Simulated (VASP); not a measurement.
# AlN in VASP: notebook

Runs on AlN. Level: PBE. Tasks: single point.

All numbers are computed with VASP 6.6.1; they aren't measurements. Logs are shortened: lines on timing, memory, paths and dates and some standing lists are left out, and cuts for length are marked.

## 1. The cell of the first run

The cell holds a slab with vacuum, 12 atoms: a = 3.130 Å, b = 3.130 Å, c = 28.139 Å, α = 90.00°, β = 90.00°, γ = 120.00°.

## 2. Single point, PBE

Contents of INCAR:

```
  PREC = Accurate
  ENCUT = 520
  EDIFF = 1E-7
  ISMEAR = 0
  SIGMA = 0.05
  LREAL = F
  LASPH = T
  NELM = 100
  ALGO = Normal
  ISIF = 2
  LWAVE = F
  LCHARG = F
  LDIPOL = T
  IDIPOL = 3
  DIPOL = 0.5 0.5 0.500
  GGA = PE
  NBANDS = 36
```

Contents of KPOINTS:

```
regular mesh
0
Gamma
  9 9 1
```

Contents of POSCAR:

```
AlN
1.0
    3.1302395629      0.0000000000      0.0000000000
   -1.5651197815      2.7108669814      0.0000000000
    0.0000000000      0.0000000000     28.1393661353
N Al
6 6
Direct
    0.3333333333      0.6666666667      0.2665305240
    0.6666666667      0.3333333333      0.3556935071
    0.3333333333      0.6666666667      0.4448564902
    0.6666666667      0.3333333333      0.5340194733
    0.3333333333      0.6666666667      0.6231824564
    0.6666666667      0.3333333333      0.7123454395
    0.6666666667      0.3333333333      0.2876545605
    0.3333333333      0.6666666667      0.3768175436
    0.6666666667      0.3333333333      0.4659805267
    0.3333333333      0.6666666667      0.5551435098
    0.6666666667      0.3333333333      0.6443064929
    0.3333333333      0.6666666667      0.7334694760
```

Potentials or basis: VASP PAW PBE potentials, release 64 (N, Al).

Run with:

```sh
cat potpaw_PBE.64/N/POTCAR potpaw_PBE.64/Al/POTCAR > POTCAR
mpirun -np 1 vasp_std > vasp.out
```

OUTCAR:

```text
PREC = Accurate
   ENCUT = 520
   EDIFF = 1E-7
   ISMEAR = 0
   LREAL = F
   LASPH = T
   NELM = 100
   ISIF = 2
   GGA = PE

 ion  position               nearest neighbor table
   1  0.333  0.667  0.267-   7 1.90   7 1.90   7 1.90
   2  0.667  0.333  0.356-   8 1.90   8 1.90   8 1.90   7 1.91
   3  0.333  0.667  0.445-   9 1.90   9 1.90   9 1.90   8 1.91
   4  0.667  0.333  0.534-  10 1.90  10 1.90  10 1.90   9 1.91
   5  0.333  0.667  0.623-  11 1.90  11 1.90  11 1.90  10 1.91
   6  0.667  0.333  0.712-  12 1.90  12 1.90  12 1.90  11 1.91
   7  0.667  0.333  0.288-   1 1.90   1 1.90   1 1.90   2 1.91   8 3.09   8 3.09   8 3.09
   8  0.333  0.667  0.377-   2 1.90   2 1.90   2 1.90   3 1.91   7 3.09   9 3.09   7 3.09   9 3.09
                             7 3.09   9 3.09
   9  0.667  0.333  0.466-   3 1.90   3 1.90   3 1.90   4 1.91  10 3.09   8 3.09  10 3.09   8 3.09
                            10 3.09   8 3.09
  10  0.333  0.667  0.555-   4 1.90   4 1.90   4 1.90   5 1.91   9 3.09  11 3.09   9 3.09  11 3.09
                             9 3.09  11 3.09
  11  0.667  0.333  0.644-   5 1.90   5 1.90   5 1.90   6 1.91  12 3.09  10 3.09  10 3.09  12 3.09
                            12 3.09  10 3.09
  12  0.333  0.667  0.733-   6 1.90   6 1.90   6 1.90  11 3.09  11 3.09  11 3.09

  LATTYP: Found a hexagonal cell.
 ALAT       =     3.1302395629
 C/A-ratio  =     8.9895247855

  Lattice vectors:

 A1 = (   3.1302395629,   0.0000000000,   0.0000000000)
 A2 = (  -1.5651197815,   2.7108669814,   0.0000000000)
 A3 = (   0.0000000000,   0.0000000000,  28.1393661353)

Analysis of symmetry for initial positions (statically):
=====================================================================
 Subroutine PRICEL returns:
 Original cell was already a primitive cell.

 Routine SETGRP: Setting up the symmetry group for a
 hexagonal supercell.

 Subroutine GETGRP returns: Found  6 space group operations
 (whereof  6 operations were pure point group operations)
 out of a pool of 24 trial point group operations.

The static configuration has the point symmetry C_3v.

Analysis of symmetry for dynamics (positions and initial velocities):
=====================================================================
 Subroutine PRICEL returns:
 Original cell was already a primitive cell.

 Routine SETGRP: Setting up the symmetry group for a
 hexagonal supercell.

 Subroutine GETGRP returns: Found  6 space group operations
 (whereof  6 operations were pure point group operations)
 out of a pool of 24 trial point group operations.

The dynamic configuration has the point symmetry C_3v.

 Subroutine INISYM returns: Found  6 space group operations
 (whereof  6 operations are pure point group operations),
 and found     1 'primitive' translations

----------------------------------------------------------------------------------------

                                     Primitive cell

  volume of cell :     238.7812

  direct lattice vectors                    reciprocal lattice vectors
     3.130239563  0.000000000  0.000000000     0.319464367  0.184442838  0.000000000
    -1.565119781  2.710866981  0.000000000     0.000000000  0.368885676  0.000000000
     0.000000000  0.000000000 28.139366135     0.000000000  0.000000000  0.035537403

  length of vectors
     3.130239563  3.130239563 28.139366135     0.368885676  0.368885676  0.035537403

  position of ions in fractional coordinates (direct lattice)
     0.333333333  0.666666667  0.266530524
     0.666666667  0.333333333  0.355693507
     0.333333333  0.666666667  0.444856490
     0.666666667  0.333333333  0.534019473
     0.333333333  0.666666667  0.623182456
     0.666666667  0.333333333  0.712345439
     0.666666667  0.333333333  0.287654561
     0.333333333  0.666666667  0.376817544
     0.666666667  0.333333333  0.465980527
     0.333333333  0.666666667  0.555143510
     0.666666667  0.333333333  0.644306493
     0.333333333  0.666666667  0.733469476

  ion indices of the primitive-cell ions
   primitive index   ion index
                 1           1
                 2           2
                 3           3
                 4           4
                 5           5
                 6           6
                 7           7
                 8           8
                 9           9
                10          10
                11          11
[... 25 lines left out ...]

 Found     12 irreducible k-points:

 Following reciprocal coordinates:
            Coordinates               Weight
  0.000000  0.000000  0.000000      1.000000
  0.111111 -0.000000  0.000000      6.000000
  0.222222  0.000000  0.000000      6.000000
  0.333333  0.000000  0.000000      6.000000
  0.444444  0.000000  0.000000      6.000000
  0.111111  0.111111  0.000000      6.000000
  0.222222  0.111111  0.000000     12.000000
  0.333333  0.111111  0.000000     12.000000
  0.444444  0.111111  0.000000      6.000000
  0.222222  0.222222  0.000000      6.000000
  0.333333  0.222222  0.000000     12.000000
  0.333333  0.333333  0.000000      2.000000
   k-points           NKPTS =     12   k-points in BZ     NKDIM =     12   number of bands    NBANDS=     36
   number of dos      NEDOS =    301   number of ions     NIONS =     12
   total plane-waves  NPLWV = 120960
   dimension x,y,z NGX =    24 NGY =   24 NGZ =  210
   dimension x,y,z NGXF=    48 NGYF=   48 NGZF=  420
   ions per type =               6   6
   NGX,Y,Z   is equivalent  to a cutoff of  12.75, 12.75, 12.41 a.u.
   NGXF,Y,Z  is equivalent  to a cutoff of  25.49, 25.49, 24.81 a.u.
 SYSTEM =  unknown system
   PREC   = accura    normal or accurate (medium, high low for compatibility)
   ISTART =      0    job   : 0-new  1-cont  2-samecut
   ICHARG =      2    charge: 1-file 2-atom 10-const
   ISPIN  =      1    spin polarized calculation?
   LNONCOLLINEAR =      F non collinear calculations
   LSORBIT =      F    spin-orbit coupling
   LASPH  =      T    aspherical Exc in radial PAW
   ENCUT  =  520.0 eV  38.22 Ry    6.18 a.u.   5.82  5.82 52.32*2*pi/ulx,y,z
   NELM   =    100;   NELMIN=  2; NELMDL= -5     # of ELM steps
   EDIFF  = 0.1E-06   stopping-criterion for ELM
   LREAL  =      F    real-space projection
   EDIFFG = 0.1E-05   stopping-criterion for IOM
   NSW    =      0    number of steps for IOM
   IBRION =     -1    ionic relax: 0-MD 1-quasi-New 2-CG
   NFREE  =      0    steps in history (QN), initial steepest desc. (CG)
   ISIF   =      2    stress and relaxation
   ISYM   =      2    0-nonsym 1-usesym 2-fastsym
   POTIM  = 0.5000    time-step for ionic-motion
   TEBEG  =    0.0;   TEEND  =   0.0 temperature during run
   PSTRESS=    0.0 pullay stress
   NELECT =      48.0000    total number of electrons
   NUPDOWN=      -1.0000    fix difference up-down
   EMIN   =  10.00;   EMAX   =-10.00  energy-range for DOS
   EFERMI =   0.00;   METHOD = LEGACY
   ISMEAR =     0;   SIGMA  =   0.05  broadening in eV -4-tet -1-fermi 0-gaus
   EFERMI_NEDOS =   21; number of points for ismear=-14 and -15
   IALGO  =     38    algorithm
   IMIX   =      4    mixing-type and parameters
     AMIX     =   0.40;   BMIX     =  1.00
     AMIX_MAG =   1.60;   BMIX_MAG =  1.00
  volume/ion in A,a.u.               =      19.90       134.28
  Fermi-wavevector in a.u.,A,eV,Ry     =   0.959007  1.812261 12.513208  0.919695
  Thomas-Fermi vector in A             =   2.088165
   LORBIT       =      0    0 simple, 1 ext, 2 COOP (PROOUT), +10 PAW based schemes
   GGA     = PE    functional components
   LHFCALC =     F    Hartree Fock is set to
   AEXX    =    0.0000 exact exchange contribution
   IVDW    =     0    specifies the selected vdW correction
   LEPSILON=     F    determine dielectric tensor
   LRPA    =     F    only Hartree local field effects (RPA)
 non-spin polarized calculation
 Gauss-broadening in eV      SIGMA  =   0.05
  energy-cutoff  :      520.00
  volume of cell :      238.78
 maximum number of plane-waves:      6458
 NGX is ok and might be reduce to    24

 dipolmoment           0.000000      0.000000      0.105231 electrons x Angstroem

 number of electron      47.9999996 magnetization

 dipolmoment           0.000000      0.000000     -0.146398 electrons x Angstroem

 Free energy of the ion-electron system (eV)
  ---------------------------------------------------
  ext. energy  EPLUGINS =         0.00000000
  ---------------------------------------------------
  free energy    TOTEN  =       -85.34712248 eV

  energy without entropy =      -85.33398519  energy(sigma->0) =      -85.34055384

 E-fermi :   1.3451     XC(G=0):  -6.4739

 val. band max:        1.3354596464   @ k =   0.2222   0.1111   0.0000
 cond. band min:       1.3651634105   @ k =   0.2222   0.2222   0.0000
 fundamental gap:      0.0297037641
 Fermi energy:         1.3450690275

 k-point     1 :       0.0000    0.0000    0.0000
  band No.  band energies     occupation
      1     -16.2069      2.00000
      2     -15.3741      2.00000
      3     -14.7066      2.00000
      4     -14.0640      2.00000
      5     -13.2800      2.00000
      6     -11.7343      2.00000
[... 457 lines left out ...]
     35       8.8396      0.00000
     36       8.9486      0.00000

------------------------ aborting loop because EDIFF is reached ----------------------------------------

 vacuum level on the upper side and lower side of the slab       (xc-potential included)        -1.678         1.407

  FORCE on cell =-STRESS in cart. coord.  units (eV):
  Direction    XX          YY          ZZ          XY          YZ          ZX
  --------------------------------------------------------------------------------------
  -------------------------------------------------------------------------------------
  Total       -1.3142893     -1.3142893      0.1489810      0.0000000      0.0000000      0.0000000
  in kB       -8.8186367     -8.8186367      0.9996348      0.0000000      0.0000000      0.0000000
  external PRESSURE =      -5.5458796 kB  Pullay stress =       0.0000000 kB

 VOLUME and BASIS-vectors are now :
 -----------------------------------------------------------------------------
  energy-cutoff  :      520.00
  volume of cell :      238.78
      direct lattice vectors                 reciprocal lattice vectors
     3.130239563  0.000000000  0.000000000     0.319464367  0.184442838  0.000000000
    -1.565119781  2.710866981  0.000000000     0.000000000  0.368885676  0.000000000
     0.000000000  0.000000000 28.139366135     0.000000000  0.000000000  0.035537403

 POSITION                                       TOTAL-FORCE (eV/Angst)
 -----------------------------------------------------------------------------------
     -0.00000      1.80724      7.50000        -0.000000      0.000000      1.833527
      1.56512      0.90362     10.00899         0.000000     -0.000000      0.816710
     -0.00000      1.80724     12.51798        -0.000000      0.000000      0.657460
      1.56512      0.90362     15.02697         0.000000      0.000000      0.645710
     -0.00000      1.80724     17.53596         0.000000      0.000000      0.617898
      1.56512      0.90362     20.04495         0.000000     -0.000000      0.370007
      1.56512      0.90362      8.09442        -0.000000     -0.000000     -2.091188
     -0.00000      1.80724     10.60341         0.000000     -0.000000     -0.756115
      1.56512      0.90362     13.11240        -0.000000     -0.000000     -0.661000
     -0.00000      1.80724     15.62139        -0.000000     -0.000000     -0.650082
      1.56512      0.90362     18.13038        -0.000000      0.000000     -0.809110
     -0.00000      1.80724     20.63937        -0.000000     -0.000000      0.026184
 -----------------------------------------------------------------------------------
    total drift:                               -0.000000     -0.000000     -0.001854

  FREE ENERGIE OF THE ION-ELECTRON SYSTEM (eV)
  ---------------------------------------------------
  free  energy   TOTEN  =       -85.3471224850 eV

  energy  without entropy=      -85.3339851947  energy(sigma->0) =      -85.34055384

 vacuum level on the upper side and lower side of the slab         5.609         8.760
```

It took 3.6 min on 1 thread of AMD EPYC 9R45 (Zen 5), shared host; peak memory 0.34 GiB.

Results:

| Property | Result |
| --- | --- |
| Free energy | -85.3471 eV |
| Largest force | 2.091 eV/Å |
| Band gap on the k mesh | zero (bands 24 and 25 overlap by 0.30 eV) |

Forces in eV/Å, atoms in the order of the input:
```
N    0.000  0.000  1.834
N    0.000  0.000  0.817
N    0.000  0.000  0.657
N    0.000  0.000  0.646
N    0.000  0.000  0.618
N    0.000  0.000  0.370
Al   0.000  0.000 -2.091
Al   0.000  0.000 -0.756
Al   0.000  0.000 -0.661
Al   0.000  0.000 -0.650
Al   0.000  0.000 -0.809
Al   0.000  0.000  0.026
```

## 3. Single point, PBE

Contents of INCAR:

```
PREC     = Accurate       # precision mode
ENCUT    = 520            # plane-wave cutoff, eV
EDIFF    = 1E-6           # SCF threshold, eV
ISMEAR   = -1             # smearing method
SIGMA    = 0.3            # smearing width, eV
LREAL    = F              # projectors in reciprocal space
LASPH    = T              # aspherical terms in the spheres
NELM     = 100            # most SCF steps
ALGO     = Normal         # electronic algorithm
ISIF     = 2              # what is computed and relaxed
LWAVE    = F              # write WAVECAR
LCHARG   = F              # write CHGCAR
LDIPOL   = T            
IDIPOL   = 3            
DIPOL    = 0.5 0.5 0.500
GGA      = PE             # functional
NBANDS   = 36             # bands
```

Contents of KPOINTS:

```
Automatic mesh
0
Gamma
  9 9 1
```

POSCAR is that of step 2.

Potentials or basis: VASP PAW PBE potentials, release 64 (N, Al).

Run with:

```sh
cat potpaw_PBE.64/N/POTCAR potpaw_PBE.64/Al/POTCAR > POTCAR
mpirun -np 1 vasp_std > vasp.out
```

It took 2.5 min on 1 thread of AMD EPYC 9R45 (Zen 5), shared host; peak memory 0.33 GiB.

It converged, with:

| Item | Value |
| --- | --- |
| Free energy | -85.8416 eV |
| Largest force | 2.140 eV/Å |
| Band gap on the k mesh | zero (bands 24 and 25 overlap by 0.30 eV) |

Forces on the atoms (eV/Å):
```
N    0.000  0.000  1.840
N    0.000  0.000  0.896
N    0.000  0.000  0.549
N    0.000  0.000  0.517
N    0.000  0.000  0.494
N    0.000  0.000  0.285
Al   0.000  0.000 -2.140
Al   0.000  0.000 -0.769
Al   0.000  0.000 -0.538
Al   0.000  0.000 -0.525
Al   0.000  0.000 -0.672
Al   0.000  0.000  0.063
```

Levels at points of the mesh, in eV from the Fermi level:
```tsv
k point	band 20	band 21	band 22	band 23	band 24	band 25	band 26	band 27	band 28	band 29
(0.00, 0.00, 0.00)	-1.59	-1.59	-0.99	-0.74	-0.21	-0.21	2.36	3.22	3.80	4.32
```

Caveat: so wide a smearing shifts energies and pressures.

The gap in the log of VASP goes by the Fermi energy; the results here count the filled bands.